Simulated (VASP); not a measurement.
Input of a VASP 6.6.1 run:

The input INCAR:

```
PREC     = Accurate       # precision mode
ENCUT    = 520            # plane-wave cutoff, eV
EDIFF    = 1E-6           # SCF threshold, eV
ISMEAR   = -1             # smearing method
SIGMA    = 0.01           # smearing width, eV
LREAL    = Auto         
LASPH    = T              # aspherical terms in the spheres
NELM     = 200            # most SCF steps
ALGO     = Normal         # electronic algorithm
ISIF     = 2              # what is computed and relaxed
LWAVE    = F              # write WAVECAR
LCHARG   = F              # write CHGCAR
ISPIN    = 2              # spin polarisation
MAGMOM   = 0 0 0 0.01 0 0 0 0 0 0 0 0 0 0 0.01 0 0 0 0 0.05 0 0.02 0 0 0.26 0 0.02 0 0 0 0.24 0 0.01 0 0.01 # initial moments
LORBIT   = 11             # projections on sites
NUPDOWN  = 1.0            # fixed moment
GGA      = PE             # functional
NBANDS   = 98             # bands
GGA_COMPAT= F
```

Contents of KPOINTS:

```
Automatic mesh
0
Gamma
  1 1 1
```

POSCAR

```
B17N17Cl
1.0
    7.4650312844      0.0000000000      0.0000000000
   -3.7325156422      6.4649067324      0.0000000000
    0.0000000000      0.0000000000      6.4954828762
B N Cl
17 17 1
Direct
    0.1158306736      0.2254562525      0.2424860401
    0.1944026896      0.0980410735      0.7350555619
    0.1157010678      0.5582211841      0.2507211529
    0.2234499636      0.4465494793      0.7727476874
    0.1153939670      0.8915248716      0.2407874369
    0.2178911101      0.7751354495      0.7538088977
    0.4496144019      0.2259889866      0.2268664631
    0.5650246369      0.0998575427      0.7346720114
    0.4494824947      0.5585500836      0.2416220571
    0.4493029621      0.8915916979      0.2422245734
    0.5531875068      0.7736208279      0.7767573934
    0.7827242125      0.2254651068      0.2429868511
    0.8844959730      0.1086381674      0.7709956028
    0.7822263130      0.5585852357      0.2410524093
    0.8837935334      0.4475163620      0.7693073579
    0.7823463018      0.8915628942      0.2480692117
    0.8798959386      0.7713476301      0.7720154983
    0.1057774926      0.2212402529      0.7650274781
    0.2264300889      0.1144458648      0.2296135124
    0.1091829745      0.5552624625      0.7626993491
    0.2265112480      0.4474857749      0.2501882999
    0.1054410354      0.8848624298      0.7514351791
    0.2266283072      0.7811372329      0.2457885621
    0.5599989099      0.1144099499      0.2311989179
    0.4382278386      0.5608724492      0.7947846911
    0.5600241931      0.4479026143      0.2338498031
    0.4414108466      0.8864854283      0.7552708365
    0.5600129098      0.7812815877      0.2497009598
    0.7776150385      0.2216202831      0.7622379912
    0.8932452414      0.1145071284      0.2487018288
    0.7810559109      0.5589804295      0.7826595553
    0.8931068948      0.4476595865      0.2483301321
    0.7755561737      0.8893730571      0.7740777488
    0.8933850106      0.7813325992      0.2475187290
    0.4542812278      0.2492721629      0.6476594026
```

Potentials or basis: VASP PAW PBE potentials, release 64 (B, N, Cl).

Command:

```sh
$ cat potpaw_PBE.64/B/POTCAR potpaw_PBE.64/N/POTCAR potpaw_PBE.64/Cl/POTCAR > POTCAR
$ mpirun -np 1 vasp_gam > vasp.out
```

(1) Estimate the largest force.

(2) Predict the pressure.

Answers

(1) 0.770 eV/Å.

(2) 12.8 GPa.

Caveat: the k points lie up to 0.97 Å⁻¹ apart, too coarse for converged energies, forces and pressures; the total moment is fixed, so each spin has its own Fermi level and the state may be an excited one.

Run time: the PBE single point behind this (35 atoms in its input) needed 2.9 min of wall time on one MPI rank of Intel Xeon (Emerald Rapids). The host was shared with other jobs, which can slow a run.
